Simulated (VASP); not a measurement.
# H3WCl4 (I4/m) in VASP: single point with PBE

Aim: the single point of H3WCl4 with PBE.

Program: VASP 6.6.1. These are calculated values, not measurements. Logs are shortened: lines on timing, memory, paths and dates and some standing lists are left out, and cuts for length are marked.

### Step 1. The cell of the first run

Symmetry: I4/m, No. 87, tetragonal system. Conventional cell: a = 10.323 Å, b = 10.323 Å, c = 3.390 Å, α = 90.00°, β = 90.00°, γ = 90.00°. H (site symmetry -4) has 2 H at 1.70 Å within 2.3 Å. Within 2.3 Å of H (site symmetry 4/m) lie 2 W at 1.70 Å. W (site symmetry 4/m) has 2 H at 1.70 Å and 4 Cl at 2.29 Å within 2.3 Å. Cl (site symmetry m) has 1 W at 2.29 Å and 2 H at 2.85 Å within 3.0 Å.

### Step 2. Single point, PBE

INCAR reads:

```
PREC = Accurate
ENCUT = 520
EDIFF = 1E-7
ISMEAR = 0
SIGMA = 0.2
LREAL = False
LASPH = True
NELM = 100
ALGO = Normal
ISIF = 2
LWAVE = False
LCHARG = True
GGA = PE
LELF = True
LVHAR = True
NBANDS = 32
```

KPOINTS reads:

```
regular mesh
0
Gamma
  5 5 5
```

POSCAR reads:

```
H3WCl4
1.0
   -5.1613705193      5.1613705193      1.6950689928
    5.1613705193     -5.1613705193      1.6950689928
    5.1613705193      5.1613705193     -1.6950689928
H W Cl
3 1 4
Direct
    0.2500000000      0.7500000000      0.5000000000
    0.7500000000      0.2500000000      0.5000000000
    0.5000000000      0.5000000000      0.0000000000
    0.0000000000      0.0000000000      0.0000000000
    0.0808744694      0.7938992739      0.8747737433
    0.7938992739      0.9191255306      0.7130248046
    0.2061007261      0.0808744694      0.2869751954
    0.9191255306      0.2061007261      0.1252262567
```

Potentials or basis: VASP PAW PBE potentials, release 64 (H, W_sv, Cl).

Command:

```
cat potpaw_PBE.64/H/POTCAR potpaw_PBE.64/W_sv/POTCAR potpaw_PBE.64/Cl/POTCAR > POTCAR
mpirun -np 1 vasp_std > vasp.out
```

OUTCAR:

```text
PREC = Accurate
   ENCUT = 520
   EDIFF = 1E-7
   ISMEAR = 0
   LREAL = False
   LASPH = True
   NELM = 100
   ISIF = 2
   GGA = PE

 ion  position               nearest neighbor table
   1  0.250  0.750  0.500-
   2  0.750  0.250  0.500-
   3  0.500  0.500  0.000-   4 1.70   4 1.70
   4  0.000  0.000  0.000-   3 1.70   3 1.70   7 2.29   6 2.29   8 2.29   5 2.29
   5  0.081  0.794  0.875-   4 2.29
   6  0.794  0.919  0.713-   4 2.29
   7  0.206  0.081  0.287-   4 2.29
   8  0.919  0.206  0.125-   4 2.29

  LATTYP: Found a body centered tetragonal cell.
 ALAT       =    10.3227410386
 C/A-ratio  =     0.3284145144

  Lattice vectors:

 A1 = (  -5.1613705193,   5.1613705193,   1.6950689928)
 A2 = (   5.1613705193,  -5.1613705193,   1.6950689928)
 A3 = (   5.1613705193,   5.1613705193,  -1.6950689928)

Analysis of symmetry for initial positions (statically):
=====================================================================
 Subroutine PRICEL returns:
 Original cell was already a primitive cell.

 Routine SETGRP: Setting up the symmetry group for a
 body centered tetragonal supercell.

 Subroutine GETGRP returns: Found  8 space group operations
 (whereof  8 operations were pure point group operations)
 out of a pool of 16 trial point group operations.

The static configuration has the point symmetry C_4h.

Analysis of symmetry for dynamics (positions and initial velocities):
=====================================================================
 Subroutine PRICEL returns:
 Original cell was already a primitive cell.

 Routine SETGRP: Setting up the symmetry group for a
 body centered tetragonal supercell.

 Subroutine GETGRP returns: Found  8 space group operations
 (whereof  8 operations were pure point group operations)
 out of a pool of 16 trial point group operations.

The dynamic configuration has the point symmetry C_4h.

 Subroutine INISYM returns: Found  8 space group operations
 (whereof  8 operations are pure point group operations),
 and found     1 'primitive' translations

[... 101 lines left out ...]
   NELM   =    100;   NELMIN=  2; NELMDL= -5     # of ELM steps
   EDIFF  = 0.1E-06   stopping-criterion for ELM
   LREAL  =      F    real-space projection
   EDIFFG = 0.1E-05   stopping-criterion for IOM
   NSW    =      0    number of steps for IOM
   IBRION =     -1    ionic relax: 0-MD 1-quasi-New 2-CG
   NFREE  =      0    steps in history (QN), initial steepest desc. (CG)
   ISIF   =      2    stress and relaxation
   ISYM   =      2    0-nonsym 1-usesym 2-fastsym
   POTIM  = 0.5000    time-step for ionic-motion
   TEBEG  =    0.0;   TEEND  =   0.0 temperature during run
   PSTRESS=    0.0 pullay stress
   NELECT =      45.0000    total number of electrons
   NUPDOWN=      -1.0000    fix difference up-down
   EMIN   =  10.00;   EMAX   =-10.00  energy-range for DOS
   EFERMI =   0.00;   METHOD = LEGACY
   ISMEAR =     0;   SIGMA  =   0.20  broadening in eV -4-tet -1-fermi 0-gaus
   EFERMI_NEDOS =   21; number of points for ismear=-14 and -15
   IALGO  =     38    algorithm
   IMIX   =      4    mixing-type and parameters
     AMIX     =   0.40;   BMIX     =  1.00
     AMIX_MAG =   1.60;   BMIX_MAG =  1.00
  volume/ion in A,a.u.               =      22.58       152.36
  Fermi-wavevector in a.u.,A,eV,Ry     =   1.030117  1.946639 14.437698  1.061141
  Thomas-Fermi vector in A             =   2.164199
   LORBIT       =      0    0 simple, 1 ext, 2 COOP (PROOUT), +10 PAW based schemes
   GGA     = PE    functional components
   LHFCALC =     F    Hartree Fock is set to
   AEXX    =    0.0000 exact exchange contribution
   IVDW    =     0    specifies the selected vdW correction
   LEPSILON=     F    determine dielectric tensor
   LRPA    =     F    only Hartree local field effects (RPA)
 non-spin polarized calculation
 Gauss-broadening in eV      SIGMA  =   0.20
  energy-cutoff  :      520.00
  volume of cell :      180.62
 maximum number of plane-waves:      4889
   NGX = 27   NGY = 27   NGZ = 27

 number of electron      44.9999999 magnetization

 Free energy of the ion-electron system (eV)
  ---------------------------------------------------
  ext. energy  EPLUGINS =         0.00000000
  ---------------------------------------------------
  free energy    TOTEN  =       -30.55503606 eV

  energy without entropy =      -30.47031729  energy(sigma->0) =      -30.51267667

 E-fermi :   0.0811     XC(G=0):  -7.5313

 val. band max:        0.0697650464   @ k =   0.2000   0.2000   0.2000
 cond. band min:       0.7344345998   @ k =  -0.2000  -0.2000   0.2000
 fundamental gap:      0.6646695535
 Fermi energy:         0.0811233911

 k-point     1 :       0.0000    0.0000    0.0000
  band No.  band energies     occupation
      1     -75.2846      2.00000
      2     -39.5253      2.00000
      3     -39.5253      2.00000
      4     -39.2869      2.00000
      5     -15.6131      2.00000
      6     -15.0771      2.00000
[... 724 lines left out ...]
     31       7.7111      0.00000
     32       8.7792      0.00000

------------------------ aborting loop because EDIFF is reached ----------------------------------------

  FORCE on cell =-STRESS in cart. coord.  units (eV):
  Direction    XX          YY          ZZ          XY          YZ          ZX
  --------------------------------------------------------------------------------------
  -------------------------------------------------------------------------------------
  Total        0.2773848      0.2773848     -0.1187239     -0.0000000      0.0000000      0.0000000
  in kB        2.4604567      2.4604567     -1.0531039     -0.0000001      0.0000000      0.0000000
  external PRESSURE =       1.2892698 kB  Pullay stress =       0.0000000 kB

 VOLUME and BASIS-vectors are now :
 -----------------------------------------------------------------------------
  energy-cutoff  :      520.00
  volume of cell :      180.62
      direct lattice vectors                 reciprocal lattice vectors
    -5.161370519  5.161370519  1.695068993     0.000000000  0.096873495  0.294973244
     5.161370519 -5.161370519  1.695068993     0.096873495  0.000000000  0.294973244
     5.161370519  5.161370519 -1.695068993     0.096873495  0.096873495  0.000000000

 POSITION                                       TOTAL-FORCE (eV/Angst)
 -----------------------------------------------------------------------------------
      5.16137      0.00000      0.84753         0.000000     -0.000000      0.000000
      0.00000      5.16137      0.84753         0.000000      0.000000      0.000000
      0.00000      0.00000      1.69507        -0.000000     -0.000000      0.000000
      0.00000      0.00000      0.00000         0.000000      0.000000      0.000000
      8.19522      0.83485      0.00000         0.043100     -0.006776     -0.000000
      4.32652      3.03385      1.69507         0.006776      0.043100     -0.000000
      0.83485      2.12752      0.00000        -0.006776     -0.043100      0.000000
     -3.03385      4.32652      1.69507        -0.043100      0.006776      0.000000
 -----------------------------------------------------------------------------------
    total drift:                               -0.000000     -0.000000      0.000000

  FREE ENERGIE OF THE ION-ELECTRON SYSTEM (eV)
  ---------------------------------------------------
  free  energy   TOTEN  =       -30.5550360571 eV

  energy  without entropy=      -30.4703172921  energy(sigma->0) =      -30.51267667
```

OSZICAR:

```text
N       E                     dE             d eps       ncg     rms          rms(c)
DAV:   1     0.343781128656E+03    0.34378E+03   -0.20084E+04  1480   0.124E+03
DAV:   2    -0.445623772147E+01   -0.34824E+03   -0.33428E+03  1696   0.290E+02
DAV:   3    -0.334868443530E+02   -0.29031E+02   -0.28654E+02  1672   0.836E+01
DAV:   4    -0.340272061487E+02   -0.54036E+00   -0.53969E+00  1672   0.130E+01
DAV:   5    -0.340384253607E+02   -0.11219E-01   -0.11218E-01  1720   0.200E+00    0.265E+01
DAV:   6    -0.325689803561E+02    0.14694E+01   -0.33715E+01  1536   0.239E+01    0.124E+01
DAV:   7    -0.307895952611E+02    0.17794E+01   -0.10755E+01  1528   0.153E+01    0.776E+00
DAV:   8    -0.305663263343E+02    0.22327E+00   -0.72285E-01  1680   0.517E+00    0.186E+00
DAV:   9    -0.305617145735E+02    0.46118E-02   -0.55337E-02  1624   0.124E+00    0.818E-01
DAV:  10    -0.305551613262E+02    0.65532E-02   -0.11112E-02  1656   0.690E-01    0.482E-01
DAV:  11    -0.305551243447E+02    0.36982E-04   -0.35768E-03  1656   0.333E-01    0.140E-01
DAV:  12    -0.305550201805E+02    0.10416E-03   -0.37333E-04  1632   0.140E-01    0.609E-02
DAV:  13    -0.305550338368E+02   -0.13656E-04   -0.10438E-04  1656   0.601E-02    0.998E-03
DAV:  14    -0.305550352112E+02   -0.13744E-05   -0.10942E-05  1760   0.188E-02    0.555E-03
DAV:  15    -0.305550361313E+02   -0.92016E-06   -0.19769E-06  1624   0.719E-03    0.421E-03
DAV:  16    -0.305550360571E+02    0.74276E-07   -0.20295E-07  1448   0.304E-03
   1 F= -.30555036E+02 E0= -.30512677E+02  d E =-.847188E-01
```

Wall time 2 min (1 thread of Intel Xeon 6975P-C (Granite Rapids), shared host); peak memory 0.48 GiB.

Results:

| Property | Result |
| --- | --- |
| Free energy | -30.5550 eV |
| Pressure | 0.1 GPa |
| Largest force | 0.044 eV/Å |
| Band gap on the k mesh | zero (an odd number of electrons rules out a gap without spin polarisation) |

Forces in eV/Å, atoms in the order of the input:
```
H    0.000  0.000  0.000
H    0.000  0.000  0.000
H    0.000  0.000  0.000
W    0.000  0.000  0.000
Cl   0.043 -0.007  0.000
Cl   0.007  0.043  0.000
Cl  -0.007 -0.043  0.000
Cl  -0.043  0.007  0.000
```

Levels at points of the mesh, in eV from the Fermi level:
```tsv
k point	band 18	band 19	band 20	band 21	band 22	band 23	band 24	band 25	band 26	band 27
(0.00, 0.00, 0.00)	-2.31	-2.31	-1.93	-1.89	-1.53	0.69	1.15	1.15	4.26	5.54
```

Caveat: the k points lie up to 0.39 Å⁻¹ apart, too coarse for converged energies and pressures of a metal; spin-orbit coupling is left out, which moves the levels of the heavy elements; an odd number of electrons without spin polarisation forces a metal; a magnetic or distorted state may lie lower.

The gap in the log of VASP goes by the Fermi energy; the results here count the filled bands.